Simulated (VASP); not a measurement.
Set up this calculation in VASP 6.6.1, as the native input.

```
Task                   : single point
Functional             : PBEsol
Potentials or basis    : VASP PAW PBE potentials, release 64 (Cu_sv_GW, O)
Cutoff                 : 820 eV
k mesh                 : 8 × 8 × 8
Occupations            : gaussian, width 0.02 eV
Spin                   : no spin polarisation
Dipole correction      : no
Further INCAR settings : ALGO = Normal; EDIFF = 1e-06; NBANDS = 53
```

The structure of Cu2O lies in POSCAR:

```
Cu2O
1.0
    4.2117090849      0.0000000000      0.0000000000
    0.0000000000      4.2117090849      0.0000000000
    0.0000000000      0.0000000000      4.2117090849
Cu O
4 2
Direct
    0.2500000000      0.2500000000      0.2500000000
    0.2500000000      0.7500000000      0.7500000000
    0.7500000000      0.7500000000      0.2500000000
    0.7500000000      0.2500000000      0.7500000000
    0.0000000000      0.0000000000      0.0000000000
    0.5000000000      0.5000000000      0.5000000000
```

These files were run (other wordings do the same):

INCAR

```
SYSTEM = Cu2O
PREC     = Accurate       ! precision mode
ENCUT    = 820            ! plane-wave cutoff, eV
EDIFF    = 1E-6           ! SCF threshold, eV
ISMEAR   = 0              ! smearing method
SIGMA    = 0.02           ! smearing width, eV
LREAL    = .FALSE.        ! projectors in reciprocal space
LASPH    = .TRUE.         ! aspherical terms in the spheres
NELM     = 120            ! most SCF steps
ALGO     = Normal         ! electronic algorithm
ISIF     = 2              ! what is computed and relaxed
LWAVE    = .FALSE.        ! write WAVECAR
LCHARG   = .FALSE.        ! write CHGCAR
GGA      = PS             ! functional
NBANDS   = 53             ! bands
GGA_COMPAT= .FALSE.
```

KPOINTS

```
Automatic mesh
0
G
  8 8 8
  0 0 0
```

Potentials or basis: VASP PAW PBE potentials, release 64 (Cu_sv_GW, O).

The run is started by

```bash
$ cat potpaw_PBE.64/Cu_sv_GW/POTCAR potpaw_PBE.64/O/POTCAR > POTCAR
$ mpirun -np 1 vasp_std > vasp.out
```

It gave:

| Item | Value |
| --- | --- |
| Pressure | 0.2 GPa |
| Band gap on the k mesh | 0.58 eV |

Caveat: semilocal functionals underestimate gaps, and a narrow one can read as zero; the PAW data sets were made with another functional, which shifts forces and pressure a little.

It took 5.5 min on 1 thread of Intel(R) Xeon(R) Platinum 8259CL CPU @ 2.50GHz (Skylake/Cascade Lake), on a shared host, peak memory 0.39 GiB.
